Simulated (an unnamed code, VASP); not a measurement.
## TiAl: VASP beside the unnamed code

Contents of INCAR:

```
SYSTEM = TiAl
PREC = Accurate
ENCUT = 520
EDIFF = 1E-6
ISMEAR = 0
SIGMA = 0.15
LREAL = .FALSE.
LASPH = .TRUE.
NELM = 100
ALGO = Fast
ISIF = 2
LWAVE = .FALSE.
LCHARG = .TRUE.
GGA = PS
LELF = .TRUE.
LVHAR = .TRUE.
NBANDS = 14
```

KPOINTS

```
Automatic mesh
0
G
  24 24 14
  0 0 0
```

POSCAR

```
TiAl
1.0
    2.6199955819      0.0000000000      0.0000000000
   -1.3099977909      2.2689827318      0.0000000000
    0.0000000000      0.0000000000      4.2503491602
Ti Al
1 1
Direct
    0.0000000000      0.0000000000      0.0000000000
    0.3333333333      0.6666666667      0.5000000000
```

Input for the unnamed code:

```yaml
crystal:
  lattice:
    - [2.6199955819, 0.0, 0.0]
    - [-1.3099977909, 2.2689827318, 0.0]
    - [0.0, 0.0, 4.2503491602]
  atoms:
    - { symbol: Ti, position: [0.0, 0.0, 0.0] }
    - { symbol: Al, position: [0.3333333333, 0.6666666667, 0.5] }
basis:
  ecutwfc: 420
kpoints:
  mp_grid: { grid: [24, 24, 14] }
hamiltonian:
  xc: pbesol
scf:
  occupations: { method: gaussian, width: 0.15 }
output:
  forces: true
  stress: true
  eigenvalues: true
```

Change from the starting cell: strain -0.080 along x and y, -0.080 along z, atoms carried along.

Alike in both runs: task single point; functional PBEsol; k mesh 24 × 24 × 14; occupations gaussian, width 0.15 eV; no spin polarisation.

```csv
,VASP,unnamed code
version,VASP 6.6.1,unnamed code
potentials or method,"VASP PAW PBE potentials, release 64 (Ti_sv, Al)","scalar-relativistic, plane waves, PAW"
plane-wave cutoff (eV),520,420
valence electrons in the cell,15,15
```

VASP gave:

- gap on the k mesh at the Fermi level (eV): none
- pressure (GPa): 43.9
- traceless stress, the component that is largest in VASP (GPa): 6.42

Task: What did the unnamed code give for the same quantities?

Result: gap on the k mesh at the Fermi level (eV): none; pressure (GPa): 44.3; traceless stress, the component that is largest in VASP (GPa): 6.36.

VASP's potentials were made for PBE, not for PBEsol. A gap of «none» marks a metal or a gap that the smearing closes. Both programs put the cell under a high pressure, so it lies far from rest at this level.

Run times:

|  | VASP | unnamed code |
| --- | --- | --- |
| wall time | not given | 3.3 s |
| run on | 1 core | 2 threads |
| processor | Intel Xeon 6975P-C (Granite Rapids) | Intel Xeon 6975P-C (Granite Rapids) |
| launch command | `mpirun -np 1 vasp_std > vasp.out` | `dft run input.yaml --threads 2 --pin off --max-ram 5120MiB --backend cpu --events-out ev --progress --plain --runs-dir out` |

Each run was timed once on a host shared with other jobs, which can slow it. A run may also have computed things that aren't shown. The unnamed code was a development build. These times show the scale of the cost.
